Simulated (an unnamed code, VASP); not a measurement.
**SiC in VASP and in the unnamed code**

Contents of POSCAR:

```
SiC
1.0
    2.1740000000     -2.1740000000      0.0000000000
    2.1740000000      0.0000000000     -2.1740000000
    8.9134000000      8.4786000000      8.6960000000
Si C
6 6
Direct
    0.6604200000      0.6666666667      0.0624666667
   -0.0895800000      0.0000000000      0.8958000000
    0.3104200000      0.3333333333      0.2291333333
    0.6104200000      0.6666666667      0.5624666667
   -0.0395800000      0.0000000000      0.3958000000
    0.2604200000      0.3333333333      0.7291333333
    0.6229200000      0.6666666667      0.4374666667
    0.9729200000      1.0000000000      0.2708000000
    0.2729200000      0.3333333333      0.6041333333
    0.5729200000      0.6666666667      0.9374666667
   -0.0770800000      0.0000000000      0.7708000000
    0.3229200000      0.3333333333      0.1041333333
```

File INCAR.step1:

```
SYSTEM = SiC
PREC = Accurate
ENCUT = 520
ISMEAR = 0
SIGMA = 0.05
LREAL = .FALSE.
LASPH = .TRUE.
NELM = 100
NBANDS = 36
GGA = PE
ALGO = Normal
EDIFF = 1E-4
LWAVE = .TRUE.
LCHARG = .FALSE.
```

Contents of INCAR.step2:

```
SYSTEM = SiC
PREC = Accurate
ENCUT = 520
EDIFF = 1E-6
ISMEAR = 0
SIGMA = 0.05
LREAL = .FALSE.
LASPH = .TRUE.
NELM = 100
ALGO = Normal
ISIF = 2
LWAVE = .FALSE.
LCHARG = .FALSE.
METAGGA = R2SCAN
LMIXTAU = .TRUE.
NBANDS = 36
ISTART = 1
```

File KPOINTS:

```
Automatic mesh
0
G
  10 10 2
  0 0 0
```

Input for the unnamed code:

```yaml
crystal:
  lattice:
    - [2.174, -2.174, 0.0]
    - [2.174, 0.0, -2.174]
    - [8.9134, 8.4786, 8.696]
  atoms:
    - { symbol: Si, position: [0.66042, 0.6666666667, 0.0624666667] }
    - { symbol: Si, position: [-0.08958, 0.0, 0.8958] }
    - { symbol: Si, position: [0.31042, 0.3333333333, 0.2291333333] }
    - { symbol: Si, position: [0.61042, 0.6666666667, 0.5624666667] }
    - { symbol: Si, position: [-0.03958, 0.0, 0.3958] }
    - { symbol: Si, position: [0.26042, 0.3333333333, 0.7291333333] }
    - { symbol: C, position: [0.62292, 0.6666666667, 0.4374666667] }
    - { symbol: C, position: [0.97292, 1.0, 0.2708] }
    - { symbol: C, position: [0.27292, 0.3333333333, 0.6041333333] }
    - { symbol: C, position: [0.57292, 0.6666666667, 0.9374666667] }
    - { symbol: C, position: [-0.07708, 0.0, 0.7708] }
    - { symbol: C, position: [0.32292, 0.3333333333, 0.1041333333] }
basis:
  ecutwfc: 500
kpoints:
  mp_grid: { grid: [10, 10, 2] }
hamiltonian:
  xc: r2scan
scf:
  occupations: { method: gaussian, width: 0.05 }
output:
  forces: true
  stress: true
  eigenvalues: true
```

Alike in both runs: task single point; functional r2SCAN; k mesh 10 × 10 × 2; occupations gaussian, width 0.05 eV; no spin polarisation.

|  | VASP | unnamed code |
| --- | --- | --- |
| version | VASP 6.6.1 | unnamed code |
| potentials or method | VASP PAW PBE potentials, release 64 (Si, C) | scalar-relativistic, plane waves, PAW |
| plane-wave cutoff (eV) | 520 | 500 |
| valence electrons in the cell | 48 | 48 |

|  | VASP | unnamed code | unnamed code less VASP |
| --- | --- | --- | --- |
| gap on the k mesh at the Fermi level (eV) | 1.47 | 1.46 | -0.010 |
| least direct gap on the mesh (eV) | 2.52 | 2.50 | -0.012 |
| pressure (GPa) | 1.0 | 1.2 | +0.19 |
| traceless stress, the component that is largest in VASP (GPa) | -2.59 | -2.58 | +0.010 |
| rms of the force components (eV/Å) | 0.218 | 0.217 | -0.0005 |

VASP's potentials were made for PBE, not for r2SCAN. Atom by atom the forces differ by 0.001 eV/Å (rms over components). The functional is the same, so the differences come from potentials, cutoffs and numerics.

Run times:

- unnamed code: 80 s of wall time on 2 threads of an Intel Xeon at 2.5 GHz (Skylake/Cascade Lake), started by `dft run input.yaml --threads 2 --pin off --max-ram 5120MiB --backend cpu --events-out ev --progress --plain --runs-dir out`.

Each run was timed once on a shared host, so it is rough. A run may also have computed things that aren't shown. The unnamed code was a development build. These times show the scale of the cost.
